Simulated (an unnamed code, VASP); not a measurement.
## Hf16SiO32 in VASP and in the unnamed code

```
Hf O Si
1.0
    -5.21946    5.00476    5.03268
     5.21946   -5.00476    5.03268
     5.21946    5.00476   -5.03268
Hf O Si
16 32 1
Cartesian
  0.1429 1.3636 1.3351
  0.1809 1.4573 6.1937
  0.2739 6.3044 1.1476
  5.3797 1.3429 1.1973
  2.3383 1.3877 -1.0168
  2.4499 1.3586 3.7431
  2.4304 6.3608 -1.3106
  7.6337 1.3941 -1.3178
  -2.4273 3.6740 6.3217
  2.8207 -1.4251 6.1512
  2.8081 3.6874 1.2845
  2.7121 3.7303 6.1307
  -0.2441 3.7465 3.7298
  5.0374 -1.3501 3.7193
  5.0290 3.7313 -1.2875
  5.1201 3.7363 3.6717
  1.9312 0.4271 1.8407
  1.8757 0.1771 7.3360
  1.9969 5.4336 1.8442
  7.1516 0.4185 1.8310
  -4.6052 5.4083 4.5501
  0.6363 0.4365 4.3664
  0.6236 5.4163 -0.6993
  0.6252 5.5057 4.3047
  -1.3809 2.2900 2.4978
  -1.3344 2.2519 7.4992
  -1.4653 7.0397 2.4055
  3.8858 2.2831 2.4841
  -1.2954 2.2864 4.9933
  3.9670 -2.7654 5.0041
  3.9525 2.3457 -0.0422
  4.0579 2.4220 4.9788
  1.2958 2.7950 0.0823
  1.1789 2.9943 4.9556
  1.4096 7.7507 -0.0642
  6.5438 2.7692 -0.0537
  1.2884 2.7087 2.5524
  6.4869 -2.3002 2.5707
  6.4022 2.7362 -2.5782
  6.4629 2.6913 2.4452
  -0.5047 4.4743 1.8119
  4.6206 -0.4180 1.8221
  4.4895 4.5934 -3.1091
  4.6002 4.6547 1.8117
  -1.9269 4.6977 4.5280
  3.1608 -0.5871 4.0107
  3.2330 4.6186 -0.6417
  3.2571 4.6507 4.2877
  2.8492 1.1005 6.2840
```

Alike in both runs: functional PBE; k mesh 2 × 2 × 2; occupations gaussian, width 0.05 eV; collinear spin.

The unnamed code relaxed the structure, and its values are those at the end. VASP's run is a single point on that final structure, the one shown.

|  | VASP | unnamed code |
| --- | --- | --- |
| version | VASP 6.6.1 | unnamed code |
| potentials or method | VASP PAW PBE potentials, release 64 (Hf_pv, O, Si) | scalar-relativistic, plane waves, PAW |
| plane-wave cutoff (eV) | 520 | 420 |
| valence electrons in the cell | 356 | 612 |

VASP gave:

- rms of the force components (eV/Å): 0.036
- net moment per atom (μB): 0.00

Q: Which values does the unnamed code return?

A: rms of the force components (eV/Å): 0.004; net moment per atom (μB): 0.00.

With one functional, cell and mesh, what is left measures potentials, basis and numerics. VASP's potentials hold 356 valence electrons a cell and the unnamed code's 612, so a difference there can come from the potentials and not from the codes. The unnamed code's warnings: seeded moment not kept.

The k mesh is coarse, so the values compare programs but aren't converged. Neither program's run includes spin-orbit coupling.

Time and hardware:

- unnamed code: 13 min of wall time on 4 threads of an Intel Xeon Platinum 8259CL (Skylake/Cascade Lake), started by `dft run input.yaml --threads 4 --pin off --max-ram 10240MiB --backend cpu --events-out ev --progress --plain --runs-dir out`.

Each time is that of a single run on a host shared with other jobs, which can slow it. The unnamed code's time covers its whole relaxation, of 12 steps. The unnamed code was a development build. These times show the scale of the cost.
